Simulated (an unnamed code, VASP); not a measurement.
## BAs in VASP and in the unnamed code

Contents of POSCAR:

```
BAs
1.0
    0.0000000000      2.2674904884      2.2674904884
    2.2674904884      0.0000000000      2.2674904884
    2.2674904884      2.2674904884      0.0000000000
B As
1 1
Direct
    0.0000000000      0.0000000000      0.0000000000
    0.2500000000      0.2500000000      0.2500000000
```

Contents of INCAR.step1:

```
SYSTEM = BAs
PREC = Accurate ; ENCUT = 520
EDIFF = 1E-5 ; ISMEAR = 0
SIGMA = 0.01 ; LREAL = .False.
LASPH = .True. ; NELM = 80
ALGO = Normal ; ISIF = 2
LWAVE = .True. ; LCHARG = .False.
NBANDS = 11 ; GGA = PE
```

File INCAR.step2:

```
SYSTEM = BAs
PREC = Accurate ; ENCUT = 520
EDIFF = 1E-6 ; ISMEAR = 0
SIGMA = 0.01 ; LREAL = .False.
LASPH = .True. ; NELM = 80
ALGO = Normal ; ISIF = 2
LWAVE = .False. ; LCHARG = .False.
GGA = PE ; LHFCALC = .True.
HFSCREEN = 0.2079 ; PRECFOCK = Normal
NBANDS = 11 ; ISTART = 1
```

The input KPOINTS:

```
Automatic mesh
0
Gamma
  6 6 6
  0 0 0
```

Input for the unnamed code:

```yaml
crystal:
  lattice:
    - [0.0, 2.2674904884, 2.2674904884]
    - [2.2674904884, 0.0, 2.2674904884]
    - [2.2674904884, 2.2674904884, 0.0]
  atoms:
    - { symbol: B, position: [0.0, 0.0, 0.0] }
    - { symbol: As, position: [0.25, 0.25, 0.25] }
kpoints:
  mp_grid: { grid: [6, 6, 6] }
  band_path:
    path:
      - [0.0, 0.0, 0.0]
      - [-0.5, -0.5, 0.0]
      - [-0.375, -0.375, 0.25]
      - [-0.375, 0.0, 0.375]
      - [0.0, 0.0, 0.5]
      - [-0.5, -0.25, 0.25]
      - [0.0, 0.4, 0.4]
    npoints: 1
hamiltonian:
  xc: hse06
scf:
  occupations: { method: fixed }
  n_extra_bands: 4
output:
  forces: true
  stress: true
  eigenvalues: true
```

Change from the starting cell: hydrostatic strain -5.2%.

Alike in both runs: task single point; functional HSE06; k mesh 6 × 6 × 6; no spin polarisation.

```csv
,VASP,unnamed code
version,VASP 6.6.1,unnamed code
potentials or method,"VASP PAW PBE potentials, release 64 (B, As)","plane waves, PAW"
plane-wave cutoff (eV),520,420
occupations,"gaussian, width 0.01 eV",fixed
valence electrons in the cell,8,18
```

```csv
,VASP,unnamed code,unnamed code less VASP
gap on the k mesh at the Fermi level (eV),1.82,1.81,-0.004
pressure (GPa),30.4,30.2,-0.20
```

Both programs put the cell under a high pressure, so it lies far from rest at this level. VASP's potentials hold 8 valence electrons a cell and the unnamed code's 18, so a difference there can come from the potentials and not from the codes. The unnamed code's warnings: stress exchange threshold loose, stress scf threshold loose.
